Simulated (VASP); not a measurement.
Input of a VASP 6.6.1 run:

INCAR

```
  ALGO = Normal
  DIPOL = 0.5 0.5 0.400
  EDIFF = 1E-6
  ENCUT = 520
  GGA = PS
  IDIPOL = 3
  ISIF = 2
  ISMEAR = 0
  IVDW = 12
  LASPH = True
  LCHARG = True
  LDIPOL = True
  LELF = True
  LREAL = False
  LVACPOTAV = True
  LVHAR = True
  LWAVE = False
  NBANDS = 64
  NELM = 100
  PREC = Accurate
  SIGMA = 0.04
```

KPOINTS

```
k-points
0
Gamma
  6 6 1
```

Contents of POSCAR:

```
MoS2
1.0
    6.0943568046      0.0000000000      0.0000000000
   -3.0471784023      5.2778678125      0.0000000000
    0.0000000000      0.0000000000     22.7200000000
S Mo
8 4
Direct
    0.3333333333      0.1666666667      0.3301569874
    0.3334460560      0.6655465502      0.3301631609
    0.8323258650      0.1643259659      0.3301590948
    0.8346475504      0.6656543286      0.3301574671
    0.3332503117      0.1681323288      0.4698711902
    0.3334445011      0.6655430488      0.4704868898
    0.8308290826      0.1628170257      0.4698809835
    0.8361836431      0.6656708776      0.4698576393
    0.1655229066      0.3325559609      0.4001254206
    0.1683533380      0.8334472257      0.4001224469
    0.6667528307      0.3321991062      0.4000589562
    0.6664305749      0.8306391432      0.4001281005
```

Potentials or basis: VASP PAW PBE potentials, release 64 (S, Mo_sv).

Run with:

```console
$ cat potpaw_PBE.64/S/POTCAR potpaw_PBE.64/Mo_sv/POTCAR > POTCAR
$ mpirun -np 1 vasp_std > vasp.out
```

(1) Estimate the band gap on the k mesh.

(2) What does it give for the largest force?

Answers

(1) 1.78 eV.

(2) 0.135 eV/Å.

Caveat: the PAW data sets were made with another functional, which shifts forces and pressure a little.

Run time: the PBEsol+D3(BJ) single point behind this (12 atoms in its input) needed 33 min on one MPI rank of Intel Xeon Platinum 8124M (Skylake/Cascade Lake). The host was shared with other jobs.
